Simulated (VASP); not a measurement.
# P in VASP: single point with PBEsol

Aim: the single point of P with PBEsol.

All numbers are computed with VASP 6.6.1; they aren't measurements. Logs are shortened: lines on timing, memory, paths and dates and some standing lists are left out, and cuts for length are marked.

### Step 1. The cell of the first run

The cell holds a sheet with vacuum, 4 atoms: a = 3.284 Å, b = 4.326 Å, c = 18.126 Å, α = 90.00°, β = 90.00°, γ = 90.00°.

### Step 2. Single point, PBEsol

Contents of INCAR:

```
PREC = Accurate
ENCUT = 400
EDIFF = 1E-6
ISMEAR = 0
SIGMA = 0.03
LREAL = F
LASPH = T
NELM = 120
ALGO = Normal
ISIF = 2
LWAVE = F
LCHARG = F
LDIPOL = T
IDIPOL = 3
DIPOL = 0.5 0.5 0.500
GGA = PS
NBANDS = 18
GGA_COMPAT = F
NELMDL = -8
```

Contents of KPOINTS:

```
Automatic mesh
0
Gamma
  10 8 1
```

Contents of POSCAR:

```
P
1.0
    3.2841012764      0.0000000000      0.0000000000
    0.0000000000      4.3259533917      0.0000000000
    0.0000000000      0.0000000000     18.1262871622
P
4
Direct
    0.0000000000      0.0786216009      0.4413479676
    0.5000000000      0.4213783991      0.4413479676
    0.5000000000      0.5786216009      0.5586520324
    0.0000000000      0.9213783991      0.5586520324
```

Potentials or basis: VASP PAW PBE potentials, release 64 (P).

The run is started by

```bash
> cat potpaw_PBE.64/P/POTCAR > POTCAR
> mpirun -np 1 vasp_std > vasp.out
```

OUTCAR:

```text
PREC = Accurate
   ENCUT = 400
   EDIFF = 1E-6
   ISMEAR = 0
   LREAL = F
   LASPH = T
   NELM = 120
   ISIF = 2
   GGA = PS
   NELMDL = -8

 ion  position               nearest neighbor table
   1  0.000  0.079  0.441-   2 2.21   2 2.21   4 2.23
   2  0.500  0.421  0.441-   1 2.21   1 2.21   3 2.23
   3  0.500  0.579  0.559-   4 2.21   4 2.21   2 2.23
   4  0.000  0.921  0.559-   3 2.21   3 2.21   1 2.23

  LATTYP: Found a simple orthorhombic cell.
 ALAT       =     3.2841012764
 B/A-ratio  =     1.3172411651
 C/A-ratio  =     5.5194056567

  Lattice vectors:

 A1 = (   3.2841012764,   0.0000000000,   0.0000000000)
 A2 = (   0.0000000000,   4.3259533917,   0.0000000000)
 A3 = (   0.0000000000,   0.0000000000,  18.1262871622)

Analysis of symmetry for initial positions (statically):
=====================================================================
 Subroutine PRICEL returns:
 Original cell was already a primitive cell.

 Routine SETGRP: Setting up the symmetry group for a
 simple orthorhombic supercell.

 Subroutine GETGRP returns: Found  8 space group operations
 (whereof  4 operations were pure point group operations)
 out of a pool of  8 trial point group operations.

The static configuration has the point symmetry C_2h.
 The point group associated with its full space group is D_2h.

Analysis of symmetry for dynamics (positions and initial velocities):
=====================================================================
 Subroutine PRICEL returns:
 Original cell was already a primitive cell.

 Routine SETGRP: Setting up the symmetry group for a
 simple orthorhombic supercell.

 Subroutine GETGRP returns: Found  8 space group operations
 (whereof  4 operations were pure point group operations)
 out of a pool of  8 trial point group operations.

The dynamic configuration has the point symmetry C_2h.
 The point group associated with its full space group is D_2h.

 Subroutine INISYM returns: Found  8 space group operations
 (whereof  4 operations are pure point group operations),
 and found     1 'primitive' translations

----------------------------------------------------------------------------------------

                                     Primitive cell

  volume of cell :     257.5178

  direct lattice vectors                    reciprocal lattice vectors
     3.284101276  0.000000000  0.000000000     0.304497309  0.000000000  0.000000000
     0.000000000  4.325953392  0.000000000     0.000000000  0.231162916  0.000000000
     0.000000000  0.000000000 18.126287162     0.000000000  0.000000000  0.055168496

  length of vectors
     3.284101276  4.325953392 18.126287162     0.304497309  0.231162916  0.055168496

  position of ions in fractional coordinates (direct lattice)
     0.000000000  0.078621601  0.441347968
     0.500000000  0.421378399  0.441347968
     0.500000000  0.578621601  0.558652032
     0.000000000  0.921378399  0.558652032

  ion indices of the primitive-cell ions
   primitive index   ion index
                 1           1
                 2           2
                 3           3
                 4           4

----------------------------------------------------------------------------------------

 KPOINTS: Automatic mesh

Automatic generation of k-mesh.
 Grid dimensions read from file:
 generate k-points for:   10    8    1

 Generating k-lattice:

  Cartesian coordinates                     Fractional coordinates (reciprocal lattice)
     0.030449731  0.000000000  0.000000000     0.100000000  0.000000000  0.000000000
     0.000000000  0.028895364  0.000000000     0.000000000  0.125000000  0.000000000
     0.000000000  0.000000000  0.055168496     0.000000000  0.000000000  1.000000000

  Length of vectors
     0.030449731  0.028895364  0.055168496

  Shift w.r.t. Gamma in fractional coordinates (k-lattice)
     0.000000000  0.000000000  0.000000000

 Subroutine IBZKPT returns following result:
 ===========================================

 Found     30 irreducible k-points:

 Following reciprocal coordinates:
            Coordinates               Weight
  0.000000  0.000000  0.000000      1.000000
  0.100000  0.000000  0.000000      2.000000
  0.200000  0.000000  0.000000      2.000000
  0.300000  0.000000  0.000000      2.000000
  0.400000  0.000000  0.000000      2.000000
  0.500000  0.000000  0.000000      1.000000
[... 16 lines left out ...]
  0.400000  0.375000  0.000000      4.000000
  0.500000  0.375000  0.000000      2.000000
 [... further k-points ...]
   k-points           NKPTS =     30   k-points in BZ     NKDIM =     30   number of bands    NBANDS=     18
   number of dos      NEDOS =    301   number of ions     NIONS =      4
   total plane-waves  NPLWV =  80640
   dimension x,y,z NGX =    24 NGY =   28 NGZ =  120
   dimension x,y,z NGXF=    48 NGYF=   56 NGZF=  240
   ions per type =               4
   NGX,Y,Z   is equivalent  to a cutoff of  12.15, 10.76, 11.01 a.u.
   NGXF,Y,Z  is equivalent  to a cutoff of  24.30, 21.52, 22.01 a.u.
 SYSTEM =  unknown system
   PREC   = accura    normal or accurate (medium, high low for compatibility)
   ISTART =      0    job   : 0-new  1-cont  2-samecut
   ICHARG =      2    charge: 1-file 2-atom 10-const
   ISPIN  =      1    spin polarized calculation?
   LNONCOLLINEAR =      F non collinear calculations
   LSORBIT =      F    spin-orbit coupling
   LASPH  =      T    aspherical Exc in radial PAW
   ENCUT  =  400.0 eV  29.40 Ry    5.42 a.u.   5.36  7.05 29.56*2*pi/ulx,y,z
   NELM   =    120;   NELMIN=  2; NELMDL= -8     # of ELM steps
   EDIFF  = 0.1E-05   stopping-criterion for ELM
   LREAL  =      F    real-space projection
   EDIFFG = 0.1E-04   stopping-criterion for IOM
   NSW    =      0    number of steps for IOM
   IBRION =     -1    ionic relax: 0-MD 1-quasi-New 2-CG
   NFREE  =      0    steps in history (QN), initial steepest desc. (CG)
   ISIF   =      2    stress and relaxation
   ISYM   =      2    0-nonsym 1-usesym 2-fastsym
   POTIM  = 0.5000    time-step for ionic-motion
   TEBEG  =    0.0;   TEEND  =   0.0 temperature during run
   PSTRESS=    0.0 pullay stress
   NELECT =      20.0000    total number of electrons
   NUPDOWN=      -1.0000    fix difference up-down
   EMIN   =  10.00;   EMAX   =-10.00  energy-range for DOS
   EFERMI =   0.00;   METHOD = LEGACY
   ISMEAR =     0;   SIGMA  =   0.03  broadening in eV -4-tet -1-fermi 0-gaus
   EFERMI_NEDOS =   21; number of points for ismear=-14 and -15
   IALGO  =     38    algorithm
   IMIX   =      4    mixing-type and parameters
     AMIX     =   0.40;   BMIX     =  1.00
     AMIX_MAG =   1.60;   BMIX_MAG =  1.00
  volume/ion in A,a.u.               =      64.38       434.45
  Fermi-wavevector in a.u.,A,eV,Ry     =   0.698472  1.319921  6.637783  0.487863
  Thomas-Fermi vector in A             =   1.782085
   LORBIT       =      0    0 simple, 1 ext, 2 COOP (PROOUT), +10 PAW based schemes
   GGA     = PS    functional components
   LHFCALC =     F    Hartree Fock is set to
   AEXX    =    0.0000 exact exchange contribution
   IVDW    =     0    specifies the selected vdW correction
   LEPSILON=     F    determine dielectric tensor
   LRPA    =     F    only Hartree local field effects (RPA)
 non-spin polarized calculation
 Gauss-broadening in eV      SIGMA  =   0.03
  energy-cutoff  :      400.00
  volume of cell :      257.52
 maximum number of plane-waves:      4726
 NGX is ok and might be reduce to    24

 dipolmoment           0.000000      0.000000     -0.000000 electrons x Angstroem

 number of electron      20.0000004 magnetization

 dipolmoment           0.000000      0.000000      0.000000 electrons x Angstroem

 Free energy of the ion-electron system (eV)
  ---------------------------------------------------
  ext. energy  EPLUGINS =         0.00000000
  ---------------------------------------------------
  free energy    TOTEN  =       -22.83547708 eV

  energy without entropy =      -22.83547708  energy(sigma->0) =      -22.83547708

 E-fermi :  -1.4686     XC(G=0):  -3.4724

 val. band max:       -1.6107147362   @ k =   0.0000   0.0000   0.0000
 cond. band min:      -1.0322527456   @ k =   0.0000   0.0000   0.0000
 fundamental gap:      0.5784619905
 Fermi energy:        -1.4685686748

 k-point     1 :       0.0000    0.0000    0.0000
  band No.  band energies     occupation
      1     -16.9931      2.00000
      2     -14.2546      2.00000
      3     -10.5578      2.00000
      4      -7.5670      2.00000
      5      -6.5509      2.00000
      6      -6.0244      2.00000
[... 10 lines left out ...]
     17       3.7758      0.00000
     18       4.2893      0.00000

 k-point     2 :       0.1000    0.0000    0.0000
  band No.  band energies     occupation
      1     -16.8716      2.00000
      2     -14.1289      2.00000
      3     -10.6432      2.00000
      4      -7.4693      2.00000
      5      -6.4405      2.00000
      6      -6.1828      2.00000
[... 10 lines left out ...]
     17       3.9245      0.00000
     18       3.9856      0.00000

 k-point     3 :       0.2000    0.0000    0.0000
  band No.  band energies     occupation
      1     -16.5093      2.00000
      2     -13.7527      2.00000
      3     -11.0199      2.00000
      4      -7.1883      2.00000
      5      -7.0209      2.00000
      6      -6.7008      2.00000
[... 10 lines left out ...]
     17       3.3778      0.00000
     18       3.8109      0.00000

 k-point     4 :       0.3000    0.0000    0.0000
  band No.  band energies     occupation
      1     -15.9131      2.00000
      2     -13.1296      2.00000
      3     -11.8481      2.00000
      4      -8.4322      2.00000
      5      -7.0080      2.00000
      6      -6.7757      2.00000
[... 375 lines left out ...]
      4      -9.6468      2.00000
      5      -7.9114      2.00000
      6      -7.1934      2.00000
[... 10 lines left out ...]
     17       4.9029      0.00000
     18       5.2402      0.00000

 k-point    23 :       0.4000    0.3750    0.0000
  band No.  band energies     occupation
      1     -14.4283      2.00000
      2     -13.5645      2.00000
      3     -11.5052      2.00000
      4     -10.5305      2.00000
      5      -7.7682      2.00000
      6      -7.0047      2.00000
[... 10 lines left out ...]
     17       4.8852      0.00000
     18       5.3047      0.00000

 k-point    24 :       0.5000    0.3750    0.0000
  band No.  band energies     occupation
      1     -13.6840      2.00000
      2     -13.6840      2.00000
      3     -11.4319      2.00000
      4     -11.4319      2.00000
      5      -7.0340      2.00000
      6      -7.0340      2.00000
[... 10 lines left out ...]
     17       4.4632      0.00000
     18       4.4632      0.00000

 [... further k-points ...]

------------------------ aborting loop because EDIFF is reached ----------------------------------------

 vacuum level on the upper side and lower side of the slab       (xc-potential included)        -0.106        -0.106

  FORCE on cell =-STRESS in cart. coord.  units (eV):
  Direction    XX          YY          ZZ          XY          YZ          ZX
  --------------------------------------------------------------------------------------
  -------------------------------------------------------------------------------------
  Total        0.5573433      0.5441135      0.0153908      0.0000000      0.0000000      0.0000000
  in kB        3.4675768      3.3852667      0.0957556      0.0000000      0.0000000      0.0000000
  external PRESSURE =       2.3161997 kB  Pullay stress =       0.0000000 kB

 VOLUME and BASIS-vectors are now :
 -----------------------------------------------------------------------------
  energy-cutoff  :      400.00
  volume of cell :      257.52
      direct lattice vectors                 reciprocal lattice vectors
     3.284101276  0.000000000  0.000000000     0.304497309  0.000000000  0.000000000
     0.000000000  4.325953392  0.000000000     0.000000000  0.231162916  0.000000000
     0.000000000  0.000000000 18.126287162     0.000000000  0.000000000  0.055168496

 POSITION                                       TOTAL-FORCE (eV/Angst)
 -----------------------------------------------------------------------------------
      0.00000      0.34011      8.00000         0.000000      0.011723     -0.005442
      1.64205      1.82286      8.00000         0.000000     -0.011723     -0.005442
      1.64205      2.50309     10.12629         0.000000      0.011723      0.005442
      0.00000      3.98584     10.12629        -0.000000     -0.011723      0.005442
 -----------------------------------------------------------------------------------
    total drift:                               -0.000000      0.000000      0.000000

  FREE ENERGIE OF THE ION-ELECTRON SYSTEM (eV)
  ---------------------------------------------------
  free  energy   TOTEN  =       -22.8354770849 eV

  energy  without entropy=      -22.8354770849  energy(sigma->0) =      -22.83547708

 vacuum level on the upper side and lower side of the slab         3.141         3.141
```

Run time: 1.9 min. Hardware: 1 thread of Intel Xeon 8481C, shared host; peak memory 0.28 GiB.

What came out:

- Free energy: -22.8355 eV
- Largest force: 0.013 eV/Å
- Band gap on the k mesh: 0.58 eV

Forces on the atoms (eV/Å):
```
P    0.000  0.012 -0.005
P    0.000 -0.012 -0.005
P    0.000  0.012  0.005
P    0.000 -0.012  0.005
```

Levels at points of the mesh, in eV from the valence-band top:
| k point | band 7 | band 8 | band 9 | band 10 | band 11 | band 12 | band 13 | band 14 |
| --- | --- | --- | --- | --- | --- | --- | --- | --- |
| (0.00, 0.00, 0.00) | -3.59 | -2.08 | -1.80 | 0.00 | 0.58 | 1.43 | 2.73 | 3.57 |
| (0.50, 0.00, 0.00) | -2.80 | -2.80 | -2.14 | -2.14 | 1.26 | 1.26 | 1.73 | 1.73 |
| (0.00, 0.50, 0.00) | -2.61 | -2.61 | -0.92 | -0.92 | 2.07 | 2.07 | 3.33 | 3.33 |
| (0.50, 0.50, 0.00) | -5.15 | -5.15 | -1.47 | -1.47 | 2.34 | 2.34 | 4.55 | 4.55 |

Caveat: the PAW data sets were made with another functional, which shifts forces and pressure a little.
